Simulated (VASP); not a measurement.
# NiGe15 (F-43m) in VASP: single point with PBEsol+U

Aim: the single point of NiGe15 with PBEsol+U.

All numbers are computed with VASP 6.6.1; they aren't measurements. Logs are shortened: lines on timing, memory, paths and dates and some standing lists are left out, and cuts for length are marked.

## Step 1: The cell of the first run

Symmetry: F-43m, No. 216, cubic system. The conventional cell has a = 11.315 Å, b = 11.315 Å, c = 11.315 Å, α = 90.00°, β = 90.00°, γ = 90.00°. Within 3.0 Å of Ni (site symmetry -43m) lie 4 Ge at 2.27 Å. Within 3.3 Å of Ge (site symmetry 2mm) lie 4 Ge at 2.47 to 2.49 Å. Ge (site symmetry -43m) has 4 Ge at 2.49 Å within 3.3 Å. Within 3.0 Å of Ge (site symmetry 3m) lie 1 Ni at 2.27 Å and 3 Ge at 2.49 Å. Within 3.3 Å of Ge (site symmetry 3m) lie 4 Ge at 2.47 to 2.49 Å.

## Step 2: Single point, PBEsol+U, collinear spin, zero start

Input file INCAR:

```
PREC = Accurate
ENCUT = 520
EDIFF = 1E-6
ISMEAR = 0
SIGMA = 0.05
LREAL = Auto
LASPH = T
NELM = 150
ALGO = Normal
ISIF = 2
LWAVE = F
LCHARG = F
ISPIN = 2
MAGMOM = 0 0 0 0 0 0 0 0 0 0 0 0 0 0 0 0
LORBIT = 11
LMAXMIX = 4
LDAU = T
LDAUTYPE = 2
LDAUL = 2 -1
LDAUU = 5 0
LDAUJ = 0 0
LDAUPRINT = 1
GGA = PS
NBANDS = 128
```

Input file KPOINTS:

```
regular mesh
0
Gamma
  3 3 3
```

Input file POSCAR:

```
NiGe15
1.0
    0.0000000000      5.6575400000      5.6575400000
    5.6575400000      0.0000000000      5.6575400000
    5.6575400000      5.6575400000      0.0000000000
Ni Ge
1 15
Direct
    1.0000000000      0.0000000000      0.0000000000
    0.0045283752      0.0045283752      0.4954716248
    0.0045283752      0.4954716248      0.0045283752
    0.0045283752      0.4954716248      0.4954716248
    0.4954716248      0.0045283752      0.0045283752
    0.4954716248      0.0045283752      0.4954716248
    0.4954716248      0.4954716248      0.0045283752
    0.5000000000      0.5000000000      0.5000000000
    0.1156763553      0.1156763553      0.1156763553
    0.1156763553      0.1156763553      0.6529709342
    0.1156763553      0.6529709342      0.1156763553
    0.1193427411      0.6268857530      0.6268857530
    0.6529709342      0.1156763553      0.1156763553
    0.6268857530      0.1193427411      0.6268857530
    0.6268857530      0.6268857530      0.1193427411
    0.6268857530      0.6268857530      0.6268857530
```

Potentials or basis: VASP PAW PBE potentials, release 64 (Ni, Ge_d).

Command:

```console
$ cat potpaw_PBE.64/Ni/POTCAR potpaw_PBE.64/Ge_d/POTCAR > POTCAR
$ mpirun -np 1 vasp_std > vasp.out
```

OUTCAR:

```text
PREC = Accurate
   ENCUT = 520
   EDIFF = 1E-6
   ISMEAR = 0
   LREAL = Auto
   LASPH = T
   NELM = 150
   ISIF = 2
   ISPIN = 2
   LORBIT = 11
   GGA = PS

 ion  position               nearest neighbor table
   1  0.000  0.000  0.000-  10 2.27  11 2.27  13 2.27   9 2.27
   2  0.005  0.005  0.495-  12 2.47  14 2.47   9 2.49  10 2.49
   3  0.005  0.495  0.005-  12 2.47  15 2.47   9 2.49  11 2.49
   4  0.005  0.495  0.495-  16 2.47  12 2.47  10 2.49  11 2.49
   5  0.495  0.005  0.005-  14 2.47  15 2.47   9 2.49  13 2.49
   6  0.495  0.005  0.495-  16 2.47  14 2.47  10 2.49  13 2.49
[... 8 lines left out ...]
  15  0.627  0.627  0.119-   3 2.47   5 2.47   7 2.47   8 2.49
  16  0.627  0.627  0.627-   4 2.47   6 2.47   7 2.47   8 2.49

  LATTYP: Found a face centered cubic cell.
 ALAT       =    11.3150800000

  Lattice vectors:

 A1 = (   0.0000000000,   5.6575400000,   5.6575400000)
 A2 = (   5.6575400000,   0.0000000000,   5.6575400000)
 A3 = (   5.6575400000,   5.6575400000,   0.0000000000)

Analysis of symmetry for initial positions (statically):
=====================================================================
 Subroutine PRICEL returns:
 Original cell was already a primitive cell.

 Routine SETGRP: Setting up the symmetry group for a
 face centered cubic supercell.

 Subroutine GETGRP returns: Found 24 space group operations
 (whereof 24 operations were pure point group operations)
 out of a pool of 48 trial point group operations.

The static configuration has the point symmetry T_d .

Analysis of symmetry for dynamics (positions and initial velocities):
=====================================================================
 Subroutine PRICEL returns:
 Original cell was already a primitive cell.

 Routine SETGRP: Setting up the symmetry group for a
 face centered cubic supercell.

 Subroutine GETGRP returns: Found 24 space group operations
 (whereof 24 operations were pure point group operations)
 out of a pool of 48 trial point group operations.

The dynamic configuration has the point symmetry T_d .

Analysis of structural, dynamic, and magnetic symmetry:
=====================================================================
 Subroutine PRICEL returns:
 Original cell was already a primitive cell.

 Routine SETGRP: Setting up the symmetry group for a
 face centered cubic supercell.

 Subroutine GETGRP returns: Found 24 space group operations
 (whereof 24 operations were pure point group operations)
 out of a pool of 48 trial point group operations.

The overall configuration has the point symmetry T_d .

 Subroutine INISYM returns: Found 24 space group operations
 (whereof 24 operations are pure point group operations),
 and found     1 'primitive' translations

----------------------------------------------------------------------------------------

                                     Primitive cell

  volume of cell :     362.1704

  direct lattice vectors                    reciprocal lattice vectors
     0.000000000  5.657540000  5.657540000    -0.088377634  0.088377634  0.088377634
     5.657540000  0.000000000  5.657540000     0.088377634 -0.088377634  0.088377634
     5.657540000  5.657540000  0.000000000     0.088377634  0.088377634 -0.088377634

  length of vectors
     8.000969798  8.000969798  8.000969798     0.153074553  0.153074553  0.153074553

  position of ions in fractional coordinates (direct lattice)
     0.000000000  0.000000000  0.000000000
     0.004528375  0.004528375  0.495471625
     0.004528375  0.495471625  0.004528375
     0.004528375  0.495471625  0.495471625
     0.495471625  0.004528375  0.004528375
     0.495471625  0.004528375  0.495471625
[... 8 lines left out ...]
     0.626885753  0.626885753  0.119342741
     0.626885753  0.626885753  0.626885753

  ion indices of the primitive-cell ions
   primitive index   ion index
                 1           1
                 2           2
                 3           3
                 4           4
                 5           5
                 6           6
[... 8 lines left out ...]
                15          15
                16          16

----------------------------------------------------------------------------------------

[... 55 lines left out ...]
   ISYM   =      2    0-nonsym 1-usesym 2-fastsym
   POTIM  = 0.5000    time-step for ionic-motion
   TEBEG  =    0.0;   TEEND  =   0.0 temperature during run
   PSTRESS=    0.0 pullay stress
   NELECT =     220.0000    total number of electrons
   NUPDOWN=      -1.0000    fix difference up-down
   EMIN   =  10.00;   EMAX   =-10.00  energy-range for DOS
   EFERMI =   0.00;   METHOD = LEGACY
   ISMEAR =     0;   SIGMA  =   0.05  broadening in eV -4-tet -1-fermi 0-gaus
   EFERMI_NEDOS =   21; number of points for ismear=-14 and -15
   IALGO  =     38    algorithm
   IMIX   =      4    mixing-type and parameters
     AMIX     =   0.40;   BMIX     =  1.00
     AMIX_MAG =   1.60;   BMIX_MAG =  1.00
  volume/ion in A,a.u.               =      22.64       152.75
  Fermi-wavevector in a.u.,A,eV,Ry     =   1.386473  2.620054 26.154581  1.922307
  Thomas-Fermi vector in A             =   2.510785
   LORBIT       =     11    0 simple, 1 ext, 2 COOP (PROOUT), +10 PAW based schemes
 LDA+U is selected, type is set to LDAUTYPE =  2
   angular momentum for each species LDAUL =     2   -1
   U (eV)           for each species LDAUU =   5.0  0.0
   J (eV)           for each species LDAUJ =   0.0  0.0
   GGA     = PS    functional components
   LHFCALC =     F    Hartree Fock is set to
   AEXX    =    0.0000 exact exchange contribution
   IVDW    =     0    specifies the selected vdW correction
   LEPSILON=     F    determine dielectric tensor
   LRPA    =     F    only Hartree local field effects (RPA)
 spin polarized calculation
 Gauss-broadening in eV      SIGMA  =   0.05
  energy-cutoff  :      520.00
  volume of cell :      362.17
 maximum number of plane-waves:      9765
   NGX = 29   NGY = 29   NGZ = 29

 number of electron     219.9999956 magnetization      -0.0000199

atom =   1  type =  1  l = 2

 onsite density matrix

spin component  1

  0.8497  0.0000 -0.0000  0.0000  0.0000
  0.0000  0.8497 -0.0000  0.0000  0.0000
 -0.0000 -0.0000  0.9132 -0.0000  0.0000
  0.0000  0.0000 -0.0000  0.8497 -0.0000
  0.0000  0.0000  0.0000 -0.0000  0.9132

spin component  2

  0.8497  0.0000 -0.0000  0.0000 -0.0000
  0.0000  0.8497 -0.0000  0.0000  0.0000
 -0.0000 -0.0000  0.9132 -0.0000  0.0000
  0.0000  0.0000 -0.0000  0.8497 -0.0000
 -0.0000  0.0000  0.0000 -0.0000  0.9132

 occupancies and eigenvectors

  o =  0.8497  v =  0.0000 -0.9213  0.0000 -0.3888  0.0000  0.0000  0.0000  0.0000  0.0000  0.0000      0.0000  0.0000  0.0000  0.0000  0.0000  0.0000  0.0000  0.0000  0.0000  0.0000
  o =  0.8497  v =  1.0000  0.0000  0.0000  0.0000  0.0000  0.0000  0.0000  0.0000  0.0000  0.0000      0.0000  0.0000  0.0000  0.0000  0.0000  0.0000  0.0000  0.0000  0.0000  0.0000
  o =  0.8497  v =  0.0000 -0.3888 -0.0000  0.9213  0.0000  0.0000  0.0000  0.0000  0.0000  0.0000      0.0000  0.0000  0.0000  0.0000  0.0000  0.0000  0.0000  0.0000  0.0000  0.0000
  o =  0.8497  v =  0.0000  0.0000  0.0000  0.0000  0.0000  1.0000  0.0000  0.0000  0.0000  0.0000      0.0000  0.0000  0.0000  0.0000  0.0000  0.0000  0.0000  0.0000  0.0000  0.0000
  o =  0.8497  v =  0.0000  0.0000  0.0000  0.0000  0.0000  0.0000 -0.8911  0.0000 -0.4539  0.0000      0.0000  0.0000  0.0000  0.0000  0.0000  0.0000  0.0000  0.0000  0.0000  0.0000
  o =  0.8497  v =  0.0000  0.0000  0.0000  0.0000  0.0000  0.0000 -0.4539 -0.0000  0.8911  0.0000      0.0000  0.0000  0.0000  0.0000  0.0000  0.0000  0.0000  0.0000  0.0000  0.0000
  o =  0.9132  v =  0.0000  0.0000  0.0056 -0.0000  1.0000  0.0000  0.0000  0.0000  0.0000  0.0000      0.0000  0.0000  0.0000  0.0000  0.0000  0.0000  0.0000  0.0000  0.0000  0.0000
  o =  0.9132  v =  0.0000  0.0000  1.0000  0.0000 -0.0056  0.0000  0.0000  0.0000  0.0000  0.0000      0.0000  0.0000  0.0000  0.0000  0.0000  0.0000  0.0000  0.0000  0.0000  0.0000
  o =  0.9132  v =  0.0000  0.0000  0.0000  0.0000  0.0000  0.0000  0.0000  1.0000  0.0000  0.0046      0.0000  0.0000  0.0000  0.0000  0.0000  0.0000  0.0000  0.0000  0.0000  0.0000
  o =  0.9132  v =  0.0000  0.0000  0.0000  0.0000  0.0000  0.0000  0.0000 -0.0046 -0.0000  1.0000      0.0000  0.0000  0.0000  0.0000  0.0000  0.0000  0.0000  0.0000  0.0000  0.0000

 number of electron     219.9999956 magnetization       0.0000575

 Free energy of the ion-electron system (eV)
  ---------------------------------------------------
  ext. energy  EPLUGINS =         0.00000000
  ---------------------------------------------------
  free energy    TOTEN  =       -76.16268037 eV

  energy without entropy =      -76.14596191  energy(sigma->0) =      -76.15432114

 E-fermi :   3.9173     XC(G=0): -10.1064

 val. band max:        3.9172579087   @ k =   0.3333   0.0000   0.0000
 cond. band min:       3.9172623380   @ k =   0.3333   0.0000   0.0000
 fundamental gap:      0.0000044293
 Fermi energy:         3.9172609347

 spin component 1

 k-point     1 :       0.0000    0.0000    0.0000
  band No.  band energies     occupation
      1     -20.2578      1.00000
      2     -20.2578      1.00000
      3     -20.2578      1.00000
      4     -20.1990      1.00000
      5     -20.1990      1.00000
      6     -20.1990      1.00000
[... 489 lines left out ...]
    121       7.8816      0.00000
    122       8.0274      0.00000
 Fermi energy:         3.9172609347

 spin component 2

 k-point     1 :       0.0000    0.0000    0.0000
  band No.  band energies     occupation
      1     -20.2578      1.00000
      2     -20.2578      1.00000
      3     -20.2578      1.00000
      4     -20.1990      1.00000
      5     -20.1990      1.00000
      6     -20.1990      1.00000
[... 489 lines left out ...]
    121       7.8816      0.00000
    122       8.0274      0.00000
 [bands above 122 left out]

------------------------ aborting loop because EDIFF is reached ----------------------------------------

  FORCE on cell =-STRESS in cart. coord.  units (eV):
  Direction    XX          YY          ZZ          XY          YZ          ZX
  --------------------------------------------------------------------------------------
  -------------------------------------------------------------------------------------
  Total       -3.9008373     -3.9008373     -3.9008373      0.0000000      0.0000000     -0.0000000
  in kB      -17.2566116    -17.2566116    -17.2566116      0.0000000      0.0000000     -0.0000000
  external PRESSURE =     -17.2566116 kB  Pullay stress =       0.0000000 kB

 VOLUME and BASIS-vectors are now :
 -----------------------------------------------------------------------------
  energy-cutoff  :      520.00
  volume of cell :      362.17
      direct lattice vectors                 reciprocal lattice vectors
     0.000000000  5.657540000  5.657540000    -0.088377634  0.088377634  0.088377634
     5.657540000  0.000000000  5.657540000     0.088377634 -0.088377634  0.088377634
     5.657540000  5.657540000  0.000000000     0.088377634  0.088377634 -0.088377634

 POSITION                                       TOTAL-FORCE (eV/Angst)
 -----------------------------------------------------------------------------------
      0.00000      0.00000      0.00000        -0.000000     -0.000000      0.000000
      2.82877      2.82877      0.05124        -0.000000     -0.000000      0.014425
      2.82877      0.05124      2.82877        -0.000000      0.014425      0.000000
      5.60630      2.82877      2.82877        -0.014425     -0.000000      0.000000
      0.05124      2.82877      2.82877         0.014425     -0.000000      0.000000
      2.82877      5.60630      2.82877        -0.000000     -0.014425      0.000000
[... 8 lines left out ...]
      4.22182      4.22182      7.09326        -0.000167     -0.000167      0.000167
      7.09326      7.09326      7.09326         0.000167      0.000167      0.000167
 -----------------------------------------------------------------------------------
    total drift:                               -0.000002     -0.000002     -0.000002

  FREE ENERGIE OF THE ION-ELECTRON SYSTEM (eV)
  ---------------------------------------------------
  free  energy   TOTEN  =       -76.1626803712 eV

  energy  without entropy=      -76.1459619097  energy(sigma->0) =      -76.15432114

 total charge

# of ion       s       p       d       tot
------------------------------------------
    1        0.522   0.421   8.716   9.659
    2        1.149   1.199  10.018  12.366
    3        1.149   1.199  10.018  12.366
    4        1.149   1.199  10.018  12.366
    5        1.149   1.199  10.018  12.366
    6        1.149   1.199  10.018  12.366
[... 8 lines left out ...]
   15        1.136   1.222  10.018  12.376
   16        1.136   1.222  10.018  12.376
--------------------------------------------------
tot         17.768  18.328 159.036 195.132

 magnetization (x)

# of ion       s       p       d       tot
------------------------------------------
    1        0.000  -0.000  -0.000  -0.000
    2       -0.000   0.000  -0.000   0.000
    3       -0.000   0.000  -0.000   0.000
    4       -0.000   0.000  -0.000   0.000
    5       -0.000   0.000  -0.000   0.000
    6       -0.000   0.000  -0.000   0.000
[... 8 lines left out ...]
   15       -0.000   0.000   0.000   0.000
   16       -0.000   0.000   0.000   0.000
--------------------------------------------------
tot          0.000   0.000  -0.000   0.000
```

Run time: 29 min. Hardware: 1 thread of Intel Xeon 8481C, shared host; peak memory 0.77 GiB.

Results:

```yaml
Free_energy: -76.1627 eV
Pressure: -1.7 GPa
Largest_force: 0.226 eV/Å
Band_gap_on_the_k_mesh: zero (filled and empty bands overlap)
Net_moment: 0.00 μB per cell
Valence_electrons_inside_the_program's_atomic_spheres: Ni 9.66; Ge 12.37, 12.36, 12.35, 12.38 (each value once)
```

Forces in eV/Å, atoms in the order of the input:
```
Ni   0.000  0.000  0.000
Ge   0.000  0.000  0.014
Ge   0.000  0.014  0.000
Ge  -0.014  0.000  0.000
Ge   0.014  0.000  0.000
Ge   0.000 -0.014  0.000
Ge   0.000  0.000 -0.014
Ge   0.000  0.000  0.000
Ge  -0.131 -0.131 -0.131
Ge   0.131  0.131 -0.131
Ge   0.131 -0.131  0.131
Ge   0.000  0.000  0.000
Ge  -0.131  0.131  0.131
Ge   0.000  0.000  0.000
Ge   0.000  0.000  0.000
Ge   0.000  0.000  0.000
```

Eigenvalues of the final occupation matrices:
```csv
site,spin,trace,eigenvalues
site 1 d,1,4.38,0.85 0.85 0.85 0.91 0.91
site 1 d,2,4.38,0.85 0.85 0.85 0.91 0.91
```

Caveat: no moment was typed at the start, so none could form; the PAW data sets were made with another functional, which shifts forces and pressure a little; the U is typed as a test and isn't derived for this compound.
